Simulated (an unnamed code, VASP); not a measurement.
## HfSb3Pb2: VASP beside the unnamed code

```xyz
6
Lattice="4.1684 -2.4227 0.0095 4.1684 2.4227 0.0095 -2.7875 0.0000 9.0504" Properties=species:S:1:pos:R:3 pbc="T T T"
Hf    2.7747    0.0000    4.5346
Sb    0.0000    0.0000    0.0000
Sb    2.7831    0.0000    1.5416
Sb    2.7663    0.0000    7.5276
Pb    5.5652    0.0000    3.3602
Pb   -0.0159    0.0000    5.7091
```

Alike in both runs: functional PBE; k mesh 10 × 10 × 4; occupations gaussian, width 0.1 eV; no spin polarisation.

The unnamed code relaxed the structure, and its values are those at the end. VASP's run is a single point on that final structure, the one shown.

```csv
,VASP,unnamed code
version,VASP 6.6.1,unnamed code
potentials or method,"VASP PAW PBE potentials, release 64 (Hf_pv, Sb, Pb_d)","scalar-relativistic, plane waves, PAW"
plane-wave cutoff (eV),520,420
valence electrons in the cell,53,99
```

|  | VASP | unnamed code | unnamed code less VASP |
| --- | --- | --- | --- |
| gap on the k mesh at the Fermi level (eV) | none | none | - |
| pressure (GPa) | -0.1 | 0.0 | +0.13 |
| rms of the force components (eV/Å) | 0.005 | 0.000 | -0.0044 |

A gap of «none» marks a metal or a gap that the smearing closes. The functional is the same, so the differences come from potentials, cutoffs and numerics. VASP's potentials hold 53 valence electrons a cell and the unnamed code's 99, so a difference there can come from the potentials and not from the codes.

Neither program's run includes spin-orbit coupling.

Run times:

- unnamed code: 17 min of wall time on 1 thread of an Intel Xeon at 2.5 GHz (Skylake/Cascade Lake), started by `dft run input.yaml --threads 1 --pin off --max-ram 2560MiB --backend cpu --events-out ev --progress --plain --runs-dir out`.

Each time is that of a single run on a shared host, so it is rough. The unnamed code's time covers its whole relaxation, of 6 steps. The unnamed code was a development build.
